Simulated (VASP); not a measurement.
# Os (C2/m) in VASP: electric field gradients with r2SCAN

Aim: the electric field gradients of Os with r2SCAN.

All numbers are computed with VASP 6.6.1; they aren't measurements. Logs are shortened: lines on timing, memory, paths and dates and some standing lists are left out, and cuts for length are marked.

### Step 1. The cell of the first run

The structure is monoclinic, space group C2/m (No. 12). Conventional cell: a = 4.736 Å, b = 2.734 Å, c = 4.320 Å, α = 90.00°, β = 90.00°, γ = 90.00°. Within 2.1 Å of Os (site symmetry m) lie 1 Os at 1.55 Å.

### Step 2. Electric field gradients, r2SCAN (shortest bond scaled by 0.58)

Contents of POSCAR:

```
Os
1.0
    2.7341000000      0.0000000000      0.0000000000
   -1.3670500000      2.3678000565      0.0000000000
    0.0000000000      0.0000000000      4.3197000000
Os
2
Direct
    0.1933333333      0.5966666667      0.1450000000
    0.8066666667      0.4033333333      0.8550000000
```

Contents of INCAR.step1:

```
PREC = Accurate ; ENCUT = 460
ISMEAR = -1 ; SIGMA = 0.05
LREAL = F ; LASPH = T
NELM = 120 ; NBANDS = 23
GGA = PE ; ALGO = Normal
EDIFF = 1E-5 ; LWAVE = T
LCHARG = F ; GGA_COMPAT = F
```

Contents of INCAR.step2:

```
PREC = Accurate ; ENCUT = 460
EDIFF = 1E-8 ; ISMEAR = -1
SIGMA = 0.05 ; LREAL = F
LASPH = T ; NELM = 120
ALGO = Normal ; ISIF = 2
LWAVE = F ; LCHARG = F
METAGGA = R2SCAN ; LMIXTAU = T
LEFG = T ; NBANDS = 23
ISTART = 1 ; GGA_COMPAT = F
```

Contents of KPOINTS:

```
regular mesh
0
Gamma
  13 13 7
```

Potentials or basis: VASP PAW PBE potentials, release 64 (Os_sv_GW).

Command:

```sh
$ cat potpaw_PBE.64/Os_sv_GW/POTCAR > POTCAR
$ cp INCAR.step1 INCAR
$ mpirun -np 1 vasp_std > vasp.out
$ cp INCAR.step2 INCAR
$ mpirun -np 1 vasp_std > vasp.out
```

OUTCAR:

```text
PREC = Accurate
   ENCUT = 460
   EDIFF = 1E-8
   ISMEAR = -1
   LREAL = F
   LASPH = T
   NELM = 120
   ISIF = 2
   METAGGA = R2SCAN
   ISTART = 1

 ion  position               nearest neighbor table
   1  0.193  0.597  0.145-   2 1.55   2 2.36   2 2.36   2 3.14   2 3.14   2 3.20
   2  0.807  0.403  0.855-   1 1.55   1 2.36   1 2.36   1 3.14   1 3.14   1 3.20

 -----------------------------------------------------------------------------
|                                                                             |
|           W    W    AA    RRRRR   N    N  II  N    N   GGGG   !!!           |
|           W    W   A  A   R    R  NN   N  II  NN   N  G    G  !!!           |
|           W    W  A    A  R    R  N N  N  II  N N  N  G       !!!           |
|           W WW W  AAAAAA  RRRRR   N  N N  II  N  N N  G  GGG   !            |
|           WW  WW  A    A  R   R   N   NN  II  N   NN  G    G                |
|           W    W  A    A  R    R  N    N  II  N    N   GGGG   !!!           |
|                                                                             |
|     The distance between some ions is very small. Please check the          |
|     nearest-neighbor list in the OUTCAR file.                               |
|     I HOPE YOU KNOW WHAT YOU ARE DOING!                                     |
|                                                                             |
 -----------------------------------------------------------------------------

  LATTYP: Found a hexagonal cell.
 ALAT       =     2.7341000000
 C/A-ratio  =     1.5799348963

  Lattice vectors:

 A1 = (   2.7341000000,   0.0000000000,   0.0000000000)
 A2 = (  -1.3670500000,   2.3678000565,   0.0000000000)
 A3 = (   0.0000000000,   0.0000000000,   4.3197000000)

Analysis of symmetry for initial positions (statically):
=====================================================================
 Subroutine PRICEL returns:
 Original cell was already a primitive cell.

 Routine SETGRP: Setting up the symmetry group for a
 hexagonal supercell.

 Subroutine GETGRP returns: Found  4 space group operations
 (whereof  4 operations were pure point group operations)
 out of a pool of 24 trial point group operations.

The static configuration has the point symmetry C_2h.

Analysis of symmetry for dynamics (positions and initial velocities):
=====================================================================
 Subroutine PRICEL returns:
 Original cell was already a primitive cell.

 Routine SETGRP: Setting up the symmetry group for a
 hexagonal supercell.

 Subroutine GETGRP returns: Found  4 space group operations
 (whereof  4 operations were pure point group operations)
 out of a pool of 24 trial point group operations.

The dynamic configuration has the point symmetry C_2h.

 Subroutine INISYM returns: Found  4 space group operations
 (whereof  4 operations are pure point group operations),
 and found     1 'primitive' translations

----------------------------------------------------------------------------------------

                                     Primitive cell

  volume of cell :      27.9649

  direct lattice vectors                    reciprocal lattice vectors
     2.734100000  0.000000000  0.000000000     0.365751070  0.211166479  0.000000000
    -1.367050000  2.367800057  0.000000000     0.000000000  0.422332957  0.000000000
     0.000000000  0.000000000  4.319700000     0.000000000  0.000000000  0.231497558

  length of vectors
     2.734100000  2.734100000  4.319700000     0.422332957  0.422332957  0.231497558

  position of ions in fractional coordinates (direct lattice)
     0.193333333  0.596666667  0.145000000
     0.806666667  0.403333333  0.855000000

  ion indices of the primitive-cell ions
   primitive index   ion index
                 1           1
                 2           2

----------------------------------------------------------------------------------------

 KPOINTS: regular mesh

[... 28 lines left out ...]
  0.000000  0.153846  0.000000      4.000000
  0.230769  0.000000  0.000000      2.000000
[... 16 lines left out ...]
 -0.076923  0.384615  0.000000      4.000000
 -0.384615  0.307692  0.000000      4.000000
 [... further k-points ...]
   k-points           NKPTS =    322   k-points in BZ     NKDIM =    322   number of bands    NBANDS=     23
   number of dos      NEDOS =    301   number of ions     NIONS =      2
   total plane-waves  NPLWV =  12000
   dimension x,y,z NGX =    20 NGY =   20 NGZ =   30
   dimension x,y,z NGXF=    40 NGYF=   40 NGZF=   60
   ions per type =               2
   NGX,Y,Z   is equivalent  to a cutoff of  12.16, 12.16, 11.55 a.u.
   NGXF,Y,Z  is equivalent  to a cutoff of  24.32, 24.32, 23.09 a.u.
 SYSTEM =  unknown system
   PREC   = accura    normal or accurate (medium, high low for compatibility)
   ISTART =      1    job   : 0-new  1-cont  2-samecut
   ICHARG =      0    charge: 1-file 2-atom 10-const
   ISPIN  =      1    spin polarized calculation?
   LNONCOLLINEAR =      F non collinear calculations
   LSORBIT =      F    spin-orbit coupling
   LASPH  =      T    aspherical Exc in radial PAW
   ENCUT  =  460.0 eV  33.81 Ry    5.81 a.u.   4.78  4.78  7.55*2*pi/ulx,y,z
   NELM   =    120;   NELMIN=  2; NELMDL=  0     # of ELM steps
   EDIFF  = 0.1E-07   stopping-criterion for ELM
   LREAL  =      F    real-space projection
   EDIFFG = 0.1E-06   stopping-criterion for IOM
   NSW    =      0    number of steps for IOM
   IBRION =     -1    ionic relax: 0-MD 1-quasi-New 2-CG
   NFREE  =      0    steps in history (QN), initial steepest desc. (CG)
   ISIF   =      2    stress and relaxation
   ISYM   =      2    0-nonsym 1-usesym 2-fastsym
   POTIM  = 0.5000    time-step for ionic-motion
   TEBEG  =    0.0;   TEEND  =   0.0 temperature during run
   PSTRESS=    0.0 pullay stress
   NELECT =      32.0000    total number of electrons
   NUPDOWN=      -1.0000    fix difference up-down
   EMIN   =  10.00;   EMAX   =-10.00  energy-range for DOS
   EFERMI =   0.00;   METHOD = LEGACY
   ISMEAR =    -1;   SIGMA  =   0.05  broadening in eV -4-tet -1-fermi 0-gaus
   EFERMI_NEDOS =   21; number of points for ismear=-14 and -15
   IALGO  =     38    algorithm
   IMIX   =      4    mixing-type and parameters
     AMIX     =   0.40;   BMIX     =  1.00
     AMIX_MAG =   1.60;   BMIX_MAG =  1.00
  volume/ion in A,a.u.               =      13.98        94.36
  Fermi-wavevector in a.u.,A,eV,Ry     =   1.712329  3.235832 39.893232  2.932070
  Thomas-Fermi vector in A             =   2.790278
   LORBIT       =      0    0 simple, 1 ext, 2 COOP (PROOUT), +10 PAW based schemes
   METAGGA = R2SCAN    functional components
   LHFCALC =     F    Hartree Fock is set to
   AEXX    =    0.0000 exact exchange contribution
   IVDW    =     0    specifies the selected vdW correction
   LEPSILON=     F    determine dielectric tensor
   LRPA    =     F    only Hartree local field effects (RPA)
 non-spin polarized calculation
  energy-cutoff  :      460.00
  volume of cell :       27.96
 maximum number of plane-waves:       640
   NGX =  9   NGY =  9   NGZ = 15

 number of electron      32.0000001 magnetization

 Free energy of the ion-electron system (eV)
  ---------------------------------------------------
  ext. energy  EPLUGINS =         0.00000000
  ---------------------------------------------------
  free energy    TOTEN  =       -79.09051484 eV

  energy without entropy =      -79.07919065  energy(sigma->0) =      -79.08485275

 E-fermi :  14.7130     XC(G=0): -15.2161

 val. band max:       14.7112842057   @ k =   0.2308   0.0769   0.2857
 cond. band min:      14.7147856659   @ k =  -0.1538   0.0769   0.1429
 fundamental gap:      0.0035014602
 Fermi energy:        14.7129900124

 k-point     1 :       0.0000    0.0000    0.0000
  band No.  band energies     occupation
      1     -79.6394      2.00000
      2     -73.7853      2.00000
      3     -43.7559      2.00000
      4     -35.9864      2.00000
      5     -35.8700      2.00000
      6     -33.5772      2.00000
[... 613 lines left out ...]
     22      25.5376      0.00000
     23      29.6973      0.00000

 [... further k-points ...]
[... 5 lines left out ...]
  --------------------------------------------------------------------------------------
  -------------------------------------------------------------------------------------
  Total       74.6668005     35.9871704    125.0967902     33.4975423     40.3356266     69.8629806
  in kB     4277.8457097   2061.7940158   7167.1045674   1919.1570630   2310.9278312   4002.6229854
  external PRESSURE =    4502.2480976 kB  Pullay stress =       0.0000000 kB

 VOLUME and BASIS-vectors are now :
 -----------------------------------------------------------------------------
  energy-cutoff  :      460.00
  volume of cell :       27.96
      direct lattice vectors                 reciprocal lattice vectors
     2.734100000  0.000000000  0.000000000     0.365751070  0.211166479  0.000000000
    -1.367050000  2.367800057  0.000000000     0.000000000  0.422332957  0.000000000
     0.000000000  0.000000000  4.319700000     0.000000000  0.000000000  0.231497558

 POSITION                                       TOTAL-FORCE (eV/Angst)
 -----------------------------------------------------------------------------------
     -0.28708      1.41279      0.62636        56.180114     32.435604    101.396586
      1.65413      0.95501      3.69334       -56.180114    -32.435604   -101.396586
 -----------------------------------------------------------------------------------
    total drift:                                0.000000     -0.000000     -0.000000

  FREE ENERGIE OF THE ION-ELECTRON SYSTEM (eV)
  ---------------------------------------------------
  free  energy   TOTEN  =       -79.0905148407 eV

  energy  without entropy=      -79.0791906524  energy(sigma->0) =      -79.08485275

 Electric field gradients (V/A^2)
---------------------------------------------------------------------
 ion       V_xx      V_yy      V_zz      V_xy      V_xz      V_yz
---------------------------------------------------------------------
   1    -111.618  -243.628   355.246   114.324   421.533   243.372
   2    -111.618  -243.628   355.246   114.324   421.533   243.372
---------------------------------------------------------------------

 Electric field gradients after diagonalization (V/A^2)
 (convention: |V_zz| > |V_xx| > |V_yy|)
----------------------------------------------------------------------
 ion       V_xx      V_yy      V_zz     asymmetry (V_yy - V_xx)/ V_zz
----------------------------------------------------------------------
   1    -371.579  -309.633   681.212       0.091
   2    -371.579  -309.633   681.212       0.091
----------------------------------------------------------------------

           NMR quadrupolar parameters

 Cq : quadrupolar parameter    Cq=e*Q*V_zz/h
 eta: asymmetry parameters     (V_yy - V_xx)/ V_zz
 Q  : nuclear electric quadrupole moment in mb (millibarn)
----------------------------------------------------------------------
 ion       Cq(MHz)       eta       Q (mb)
----------------------------------------------------------------------
   1       1.647       0.091       1.000
   2       1.647       0.091       1.000
----------------------------------------------------------------------
```

It took 7.7 min on 1 thread of Intel Xeon Platinum 8559C (Emerald Rapids), shared host; peak memory 0.26 GiB.

Results:

| Property | Result |
| --- | --- |
| Free energy | -79.0905 eV |
| Pressure | 450.2 GPa |
| Largest force | 120.373 eV/Å |
| Band gap on the k mesh | zero (bands 16 and 17 overlap by 2.94 eV) |
| Largest electric field gradient by atom | Os +681.2 V/Å² |

Forces on the atoms (eV/Å):
```
Os    56.180   32.436  101.397
Os   -56.180  -32.436 -101.397
```

Electric field gradients, principal values (V/Å²):
```csv
atom,least,middle,greatest (by size)
1 Os,-309.633,-371.579,681.212
2 Os,-309.633,-371.579,681.212
```

Caveat: the cell differs from its parent crystal (shortest bond scaled by 0.58); atoms lie so close that the PAW spheres overlap strongly, which falsifies energies and pressures; the stress differs along the axes, from 206 to 717 GPa; without QUAD_EFG the Cq values of the log hold for a quadrupole moment of 1 mb, not for the nuclei; the PAW data sets were made with another functional, which shifts forces and pressure a little; spin-orbit coupling is left out, which moves the levels of the heavy elements.
